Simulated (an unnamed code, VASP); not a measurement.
# Si in VASP and in the unnamed code

```
Si
1.0
     4.77974   -2.55644    0.00000
     4.77974    2.55644    0.00000
     0.00000    0.00000    5.06127
Si
8
Direct
  0.50000 0.50000 0.77051
  0.50000 0.50000 0.22949
  0.00000 0.00000 0.27051
  0.00000 0.00000 0.72949
  0.72622 0.72622 0.50000
  0.22622 0.22622 0.00000
  0.27378 0.27378 0.50000
  0.77378 0.77378 0.00000
```

Change from the starting cell: strain +0.050 along x and y, -0.050 along z, atoms carried along.

Alike in both runs: task single point; functional LDA; k mesh 10 × 10 × 8; occupations gaussian, width 0.15 eV; no spin polarisation.

|  | VASP | unnamed code |
| --- | --- | --- |
| version | VASP 6.6.1 | unnamed code |
| potentials or method | VASP PAW LDA potentials, release 64 (Si) | scalar-relativistic, plane waves, PAW |
| plane-wave cutoff (eV) | 520 | 420 |
| valence electrons in the cell | 32 | 32 |

```csv
,VASP,unnamed code,unnamed code less VASP
gap on the k mesh at the Fermi level (eV),none,none,-
pressure (GPa),-3.9,-4.0,-0.05
"traceless stress, the component that is largest in VASP (GPa)",9.17,9.14,-0.025
rms of the force components (eV/Å),0.269,0.269,-0.0006
```

LDA's correlation is that of Perdew and Zunger in VASP and of Perdew and Wang (1992) in the unnamed code. Atom by atom the forces differ by 0.001 eV/Å (rms over components). A gap of «none» marks a metal or a gap that the smearing closes.

How long it took:

|  | VASP | unnamed code |
| --- | --- | --- |
| wall time | not given | 11 s |
| run on | 1 core | 2 threads |
| processor | AMD EPYC 7R13 (Zen 3) | virtual AMD Turin (Zen 5) |
| launch command | `mpirun -np 1 vasp_std > vasp.out` | `dft run input.yaml --threads 2 --pin off --max-ram 5120MiB --backend cpu --events-out ev --progress --plain --runs-dir out` |

Each time is that of a single run on a host shared with other jobs, which can slow it. A time includes anything else that the run computed. The unnamed code was a development build.
